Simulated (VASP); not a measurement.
# Zr in VASP: single point with LDA

Aim: the single point of Zr with LDA.

All numbers are computed with VASP 6.6.1; they aren't measurements. Logs are shortened: lines on timing, memory, paths and dates and some standing lists are left out, and cuts for length are marked.

**1. The cell of the first run**

The cell holds a slab with vacuum, 3 atoms: a = 3.181 Å, b = 3.181 Å, c = 24.954 Å, α = 90.00°, β = 90.00°, γ = 120.00°.

**2. Single point, LDA**

Input file INCAR:

```
PREC = Accurate
ENCUT = 400
EDIFF = 1E-6
ISMEAR = 1
SIGMA = 0.1
LREAL = False
LASPH = True
NELM = 120
ALGO = Normal
ISIF = 2
LWAVE = False
LCHARG = False
LDIPOL = True
IDIPOL = 3
DIPOL = 0.5 0.5 0.378
NBANDS = 25
GGA_COMPAT = False
NELMDL = -8
```

Input file KPOINTS:

```
regular mesh
0
Gamma
  12 12 1
```

Input file POSCAR:

```
Zr
1.0
    3.1813231533      0.0000000000      0.0000000000
   -1.5906615767      2.7551066684      0.0000000000
    0.0000000000      0.0000000000     24.9540815888
Zr
3
Direct
    0.3333333333      0.6666666667      0.2805152326
    0.6666666667      0.3333333333      0.3749816927
    0.3333333333      0.6666666667      0.4786698570
```

Potentials or basis: VASP PAW LDA potentials, release 64 (Zr_sv).

The run is started by

```console
cat potpaw_LDA.64/Zr_sv/POTCAR > POTCAR
mpirun -np 1 vasp_std > vasp.out
```

OUTCAR:

```text
PREC = Accurate
   ENCUT = 400
   EDIFF = 1E-6
   ISMEAR = 1
   LREAL = False
   LASPH = True
   NELM = 120
   ISIF = 2
   NELMDL = -8

 ion  position               nearest neighbor table
   1  0.333  0.667  0.281-   2 2.99   2 2.99   2 2.99
   2  0.667  0.333  0.375-   1 2.99   1 2.99   1 2.99   3 3.17   3 3.17   3 3.17
   3  0.333  0.667  0.479-   2 3.17   2 3.17   2 3.17

  LATTYP: Found a hexagonal cell.
 ALAT       =     3.1813231533
 C/A-ratio  =     7.8439317184

  Lattice vectors:

 A1 = (   3.1813231533,   0.0000000000,   0.0000000000)
 A2 = (  -1.5906615767,   2.7551066684,   0.0000000000)
 A3 = (   0.0000000000,   0.0000000000,  24.9540815888)

Analysis of symmetry for initial positions (statically):
=====================================================================
 Subroutine PRICEL returns:
 Original cell was already a primitive cell.

 Routine SETGRP: Setting up the symmetry group for a
 hexagonal supercell.

 Subroutine GETGRP returns: Found  6 space group operations
 (whereof  6 operations were pure point group operations)
 out of a pool of 24 trial point group operations.

The static configuration has the point symmetry C_3v.

Analysis of symmetry for dynamics (positions and initial velocities):
=====================================================================
 Subroutine PRICEL returns:
 Original cell was already a primitive cell.

 Routine SETGRP: Setting up the symmetry group for a
 hexagonal supercell.

 Subroutine GETGRP returns: Found  6 space group operations
 (whereof  6 operations were pure point group operations)
 out of a pool of 24 trial point group operations.

The dynamic configuration has the point symmetry C_3v.

 Subroutine INISYM returns: Found  6 space group operations
 (whereof  6 operations are pure point group operations),
 and found     1 'primitive' translations

----------------------------------------------------------------------------------------

                                     Primitive cell

  volume of cell :     218.7196

  direct lattice vectors                    reciprocal lattice vectors
     3.181323153  0.000000000  0.000000000     0.314334619  0.181481177  0.000000000
    -1.590661577  2.755106668  0.000000000     0.000000000  0.362962353  0.000000000
     0.000000000  0.000000000 24.954081589     0.000000000  0.000000000  0.040073605

  length of vectors
     3.181323153  3.181323153 24.954081589     0.362962353  0.362962353  0.040073605

  position of ions in fractional coordinates (direct lattice)
     0.333333333  0.666666667  0.280515233
     0.666666667  0.333333333  0.374981693
     0.333333333  0.666666667  0.478669857

  ion indices of the primitive-cell ions
   primitive index   ion index
                 1           1
                 2           2
                 3           3

----------------------------------------------------------------------------------------

 KPOINTS: regular mesh

Automatic generation of k-mesh.
 Grid dimensions read from file:
 generate k-points for:   12   12    1

 Generating k-lattice:

  Cartesian coordinates                     Fractional coordinates (reciprocal lattice)
     0.026194552  0.015123431  0.000000000     0.083333333  0.000000000  0.000000000
     0.000000000  0.030246863  0.000000000     0.000000000  0.083333333  0.000000000
     0.000000000  0.000000000  0.040073605     0.000000000  0.000000000  1.000000000

  Length of vectors
     0.030246863  0.030246863  0.040073605

  Shift w.r.t. Gamma in fractional coordinates (k-lattice)
     0.000000000  0.000000000  0.000000000

 Subroutine IBZKPT returns following result:
 ===========================================

 Found     19 irreducible k-points:

 Following reciprocal coordinates:
            Coordinates               Weight
  0.000000  0.000000  0.000000      1.000000
  0.083333  0.000000  0.000000      6.000000
  0.166667 -0.000000  0.000000      6.000000
  0.250000  0.000000  0.000000      6.000000
  0.333333 -0.000000  0.000000      6.000000
  0.416667 -0.000000  0.000000      6.000000
[... 11 lines left out ...]
  0.333333  0.250000  0.000000     12.000000
  0.333333  0.333333  0.000000      2.000000
   k-points           NKPTS =     19   k-points in BZ     NKDIM =     19   number of bands    NBANDS=     25
   number of dos      NEDOS =    301   number of ions     NIONS =      3
   total plane-waves  NPLWV =  96768
   dimension x,y,z NGX =    24 NGY =   24 NGZ =  168
   dimension x,y,z NGXF=    48 NGYF=   48 NGZF=  336
   ions per type =               3
   NGX,Y,Z   is equivalent  to a cutoff of  12.54, 12.54, 11.19 a.u.
   NGXF,Y,Z  is equivalent  to a cutoff of  25.08, 25.08, 22.38 a.u.
 SYSTEM =  unknown system
   PREC   = accura    normal or accurate (medium, high low for compatibility)
   ISTART =      0    job   : 0-new  1-cont  2-samecut
   ICHARG =      2    charge: 1-file 2-atom 10-const
   ISPIN  =      1    spin polarized calculation?
   LNONCOLLINEAR =      F non collinear calculations
   LSORBIT =      F    spin-orbit coupling
   LASPH  =      T    aspherical Exc in radial PAW
   ENCUT  =  400.0 eV  29.40 Ry    5.42 a.u.   5.19  5.19 40.69*2*pi/ulx,y,z
   NELM   =    120;   NELMIN=  2; NELMDL= -8     # of ELM steps
   EDIFF  = 0.1E-05   stopping-criterion for ELM
   LREAL  =      F    real-space projection
   EDIFFG = 0.1E-04   stopping-criterion for IOM
   NSW    =      0    number of steps for IOM
   IBRION =     -1    ionic relax: 0-MD 1-quasi-New 2-CG
   NFREE  =      0    steps in history (QN), initial steepest desc. (CG)
   ISIF   =      2    stress and relaxation
   ISYM   =      2    0-nonsym 1-usesym 2-fastsym
   POTIM  = 0.5000    time-step for ionic-motion
   TEBEG  =    0.0;   TEEND  =   0.0 temperature during run
   PSTRESS=    0.0 pullay stress
   NELECT =      36.0000    total number of electrons
   NUPDOWN=      -1.0000    fix difference up-down
   EMIN   =  10.00;   EMAX   =-10.00  energy-range for DOS
   EFERMI =   0.00;   METHOD = LEGACY
   ISMEAR =     1;   SIGMA  =   0.10  broadening in eV -4-tet -1-fermi 0-gaus
   EFERMI_NEDOS =   21; number of points for ismear=-14 and -15
   IALGO  =     38    algorithm
   IMIX   =      4    mixing-type and parameters
     AMIX     =   0.40;   BMIX     =  1.00
     AMIX_MAG =   1.60;   BMIX_MAG =  1.00
  volume/ion in A,a.u.               =      72.91       492.00
  Fermi-wavevector in a.u.,A,eV,Ry     =   0.897180  1.695425 10.951772  0.804933
  Thomas-Fermi vector in A             =   2.019732
   LORBIT       =      0    0 simple, 1 ext, 2 COOP (PROOUT), +10 PAW based schemes
   GGA     = CA    functional components
   LHFCALC =     F    Hartree Fock is set to
   AEXX    =    0.0000 exact exchange contribution
   IVDW    =     0    specifies the selected vdW correction
   LEPSILON=     F    determine dielectric tensor
   LRPA    =     F    only Hartree local field effects (RPA)
 non-spin polarized calculation
 Methfessel and Paxton  Order N= 1 SIGMA  =   0.10
  energy-cutoff  :      400.00
  volume of cell :      218.72
 maximum number of plane-waves:      4003
 NGX is ok and might be reduce to    24

 dipolmoment           0.000000      0.000000      0.019508 electrons x Angstroem

 number of electron      36.0000001 magnetization

 dipolmoment           0.000000      0.000000     -0.007686 electrons x Angstroem

 Free energy of the ion-electron system (eV)
  ---------------------------------------------------
  ext. energy  EPLUGINS =         0.00000000
  ---------------------------------------------------
  free energy    TOTEN  =       -25.85657487 eV

  energy without entropy =      -25.85665185  energy(sigma->0) =      -25.85660053

 E-fermi :  -0.1613     XC(G=0):  -4.3540

 val. band max:       -0.1617077656   @ k =   0.4167   0.0833   0.0000
 cond. band min:      -0.1558877384   @ k =   0.0833   0.0000   0.0000
 fundamental gap:      0.0058200273
 Fermi energy:        -0.1613260508

 k-point     1 :       0.0000    0.0000    0.0000
  band No.  band energies     occupation
      1     -48.6856      2.00000
      2     -48.6321      2.00000
      3     -48.1796      2.00000
      4     -27.2092      2.00000
      5     -26.9203      2.00000
      6     -26.4066      2.00000
[... 17 lines left out ...]
     24       1.2569     -0.00000
     25       1.4674     -0.00000

 k-point     2 :       0.0833    0.0000    0.0000
  band No.  band energies     occupation
      1     -48.6784      2.00000
      2     -48.6244      2.00000
      3     -48.1735      2.00000
      4     -27.1915      2.00000
      5     -26.9179      2.00000
      6     -26.4638      2.00000
[... 17 lines left out ...]
     24       1.4042     -0.00000
     25       1.4215     -0.00000

 k-point     3 :       0.1667   -0.0000    0.0000
  band No.  band energies     occupation
      1     -48.6590      2.00000
      2     -48.6033      2.00000
      3     -48.1571      2.00000
      4     -27.1440      2.00000
      5     -26.9155      2.00000
      6     -26.6181      2.00000
[... 17 lines left out ...]
     24       1.4195     -0.00000
     25       1.8995      0.00000

 k-point     4 :       0.2500    0.0000    0.0000
  band No.  band energies     occupation
      1     -48.6323      2.00000
      2     -48.5742      2.00000
      3     -48.1345      2.00000
      4     -27.0897      2.00000
      5     -26.9299      2.00000
      6     -26.8104      2.00000
[... 17 lines left out ...]
     24       2.0447      0.00000
     25       2.4144      0.00000
[... 337 lines left out ...]
 k-point    17 :       0.2500    0.2500    0.0000
  band No.  band energies     occupation
      1     -48.5787      2.00000
      2     -48.5150      2.00000
      3     -48.0892      2.00000
      4     -27.1196      2.00000
      5     -27.0475      2.00000
      6     -26.9945      2.00000
[... 17 lines left out ...]
     24       2.7974      0.00000
     25       3.0324      0.00000

 k-point    18 :       0.3333    0.2500    0.0000
  band No.  band energies     occupation
      1     -48.5688      2.00000
      2     -48.5041      2.00000
      3     -48.0808      2.00000
      4     -27.1188      2.00000
      5     -27.0658      2.00000
      6     -26.9893      2.00000
[... 17 lines left out ...]
     24       3.2233      0.00000
     25       3.4435      0.00000

 k-point    19 :       0.3333    0.3333    0.0000
  band No.  band energies     occupation
      1     -48.5652      2.00000
      2     -48.5001      2.00000
      3     -48.0778      2.00000
      4     -27.0573      2.00000
      5     -26.9944      2.00000
      6     -26.9795      2.00000
[... 17 lines left out ...]
     24       3.3126      0.00000
     25       3.6441      0.00000

------------------------ aborting loop because EDIFF is reached ----------------------------------------

 vacuum level on the upper side and lower side of the slab       (xc-potential included)        -0.085         0.070

  FORCE on cell =-STRESS in cart. coord.  units (eV):
  Direction    XX          YY          ZZ          XY          YZ          ZX
  --------------------------------------------------------------------------------------
  -------------------------------------------------------------------------------------
  Total       -2.9953114     -2.9953114     -0.8226422      0.0000000     -0.0000000      0.0000000
  in kB      -21.9414215    -21.9414215     -6.0260646      0.0000000     -0.0000000      0.0000000
  external PRESSURE =     -16.6363026 kB  Pullay stress =       0.0000000 kB

 VOLUME and BASIS-vectors are now :
 -----------------------------------------------------------------------------
  energy-cutoff  :      400.00
  volume of cell :      218.72
      direct lattice vectors                 reciprocal lattice vectors
     3.181323153  0.000000000  0.000000000     0.314334619  0.181481177  0.000000000
    -1.590661577  2.755106668  0.000000000     0.000000000  0.362962353  0.000000000
     0.000000000  0.000000000 24.954081589     0.000000000  0.000000000  0.040073605

 POSITION                                       TOTAL-FORCE (eV/Angst)
 -----------------------------------------------------------------------------------
     -0.00000      1.83674      7.00000        -0.000000      0.000000     -0.217033
      1.59066      0.91837      9.35732        -0.000000      0.000000      0.685366
     -0.00000      1.83674     11.94477         0.000000     -0.000000     -0.468334
 -----------------------------------------------------------------------------------
    total drift:                                0.000000     -0.000000      0.000045

  FREE ENERGIE OF THE ION-ELECTRON SYSTEM (eV)
  ---------------------------------------------------
  free  energy   TOTEN  =       -25.8565748671 eV

  energy  without entropy=      -25.8566518456  energy(sigma->0) =      -25.85660053

 vacuum level on the upper side and lower side of the slab         4.046         4.215
```

It took 2.4 min on 1 thread of Intel Xeon (Emerald Rapids), shared host; peak memory 0.25 GiB.

Results:

```yaml
Free_energy: -25.8566 eV
Largest_force: 0.685 eV/Å
Band_gap_on_the_k_mesh: zero (bands 18 and 19 overlap by 1.10 eV)
```

Forces on the atoms (eV/Å):
```
Zr   0.000  0.000 -0.217
Zr   0.000  0.000  0.685
Zr   0.000  0.000 -0.468
```

Levels at points of the mesh, in eV from the Fermi level:
```csv
k point,band 14,band 15,band 16,band 17,band 18,band 19,band 20,band 21,band 22,band 23
"(0.00, 0.00, 0.00)",-3.79,-3.05,-0.10,0.07,0.85,0.85,0.87,0.97,0.97,1.42
"(0.50, 0.00, 0.00)",-2.52,-2.34,-1.42,-0.92,0.05,1.06,1.25,1.63,2.12,2.55
```
